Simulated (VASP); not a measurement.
Wanted: the native input for a VASP 6.6.1 run.

```yaml
Task: relaxation of cell and atoms
Functional: PBE
Potentials_or_basis: VASP PAW PBE potentials, release 64 (Cd, Se)
Cutoff: 500 eV
k_mesh: 5 × 5 × 5
Occupations: gaussian, width 0.01 eV
Spin: no spin polarisation
Dipole_correction: no
Further_INCAR_settings: ALGO = Normal; EDIFF = 1e-07; IBRION = 2; EDIFFG = -0.02; NSW = 50; ISIF = 3
```

The structure of CdSe lies in POSCAR:

```
CdSe
1.0
    0.0000000000      3.0702700000      3.0702700000
    3.0702700000      0.0000000000      3.0702700000
    3.0702700000      3.0702700000      0.0000000000
Cd Se
1 1
Direct
    0.0000000000      0.0000000000      0.0000000000
    0.7500000000      0.7500000000      0.7500000000
```

These files were run (other wordings do the same):

INCAR

```
SYSTEM = CdSe
  ALGO = Normal
  EDIFF = 1E-7
  EDIFFG = -0.02
  ENCUT = 500
  GGA = PE
  GGA_COMPAT = .False.
  IBRION = 2
  ISIF = 3
  ISMEAR = 0
  LASPH = .True.
  LCHARG = .False.
  LREAL = .False.
  LWAVE = .False.
  NELM = 120
  NELMIN = 4
  NSW = 50
  PREC = Accurate
  SIGMA = 0.01
```

KPOINTS

```
k-points
0
Gamma
  5 5 5
  0 0 0
```

Potentials or basis: VASP PAW PBE potentials, release 64 (Cd, Se).

Run with:

```console
$ cat potpaw_PBE.64/Cd/POTCAR potpaw_PBE.64/Se/POTCAR > POTCAR
$ mpirun -np 1 vasp_std > vasp.out
```

Results of the run:

* Relaxed volume: 29.91 Å³/atom
* Relaxed cell: a = 4.390 Å, b = 4.390 Å, c = 4.390 Å, α = 60.00°, β = 60.00°, γ = 60.00°
* Space group after relaxing (to 0.1 Å): F-43m (No. 216)
* Energy gained by relaxing: 4.7 meV/atom
* Ionic steps: 3
* Pressure after relaxing: 0.0 GPa
* Band gap on the k mesh: 0.48 eV

Caveat: semilocal functionals underestimate gaps, and a narrow one can read as zero.

Wall time 45 s on 1 thread of Intel Xeon 8259CL, on a shared host, peak memory 0.18 GiB.
